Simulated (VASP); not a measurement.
Runs of VASP 6.6.1 on MgO (rock salt type). The structure is that of space group Fm-3m (No. 225), or close to it. The cells are those of the table. 

| cell | gap on the mesh (eV) | pressure (GPa) |
| --- | --- | --- |
| a = 3.008 Å, angles 60.0°, 2 atoms | 4.44 | (a) |
| a = 2.988 Å, angles 60.0°, 2 atoms | 4.63 | (b) |
| a = 2.968 Å, angles 60.0°, 2 atoms | 4.83 | 5.6 |
| a = 2.947 Å, angles 60.0°, 2 atoms | 5.05 | 9.4 |

Alike in all rows: task single point; level PBE; potentials or basis VASP PAW PBE potentials, release 64 (Mg, O); no spin polarisation; k mesh 22 × 22 × 22; cutoff (eV) 600; smearing fermi-dirac 0.0612256 eV.

Q: Fill in the values left out.

A: (a) -1.1; (b) 2.1.

Caveats: the cell stands under pressure (at least some runs).

A k mesh can miss the band edges.

Timing: 4 timed runs behind this (PBE single point; inputs of 2 atoms) took 37 s to 1.8 min of wall time each, on one MPI rank of various AMD EPYC and Intel Xeon processors. The hosts were shared with other jobs.
